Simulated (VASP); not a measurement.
Here is a VASP 6.6.1 calculation.

Contents of INCAR:

```
SYSTEM = Ba2C
PREC = Accurate ; ENCUT = 600
EDIFF = 1E-6 ; ISMEAR = -1
SIGMA = 0.02 ; LREAL = .FALSE.
LASPH = .TRUE. ; NELM = 120
ALGO = Normal ; ISIF = 2
LWAVE = .FALSE. ; LCHARG = .FALSE.
GGA = PE ; NBANDS = 19
GGA_COMPAT = .FALSE.
```

File KPOINTS:

```
Automatic mesh
0
G
  6 6 6
  0 0 0
```

File POSCAR:

```
Ba2C
1.0
    0.0000000000      3.5066490148      3.5066490148
    3.5066490148      0.0000000000      3.5066490148
    3.5066490148      3.5066490148      0.0000000000
C Ba
1 2
Direct
    0.0000000000      0.0000000000      0.0000000000
    0.2500000000      0.2500000000      0.2500000000
    0.7500000000      0.7500000000      0.7500000000
```

Potentials or basis: VASP PAW PBE potentials, release 64 (C, Ba_sv).

The run is started by

```bash
$ cat potpaw_PBE.64/C/POTCAR potpaw_PBE.64/Ba_sv/POTCAR > POTCAR
$ mpirun -np 1 vasp_std > vasp.out
```

Question: Estimate the pressure.

Answer: 1.6 GPa.

Question: Estimate the band gap on the k mesh.

Answer: Zero (bands 12 and 13 overlap by 0.10 eV).

Caveat: the structure was generated, so it needn't be the stable form of Ba2C; spin-orbit coupling is left out, which moves the levels of the heavy elements.

The PBE single point behind this (3 atoms in its input) took 39 s (wall time) on one MPI rank of Intel Xeon 8481C. The host was shared with other jobs.
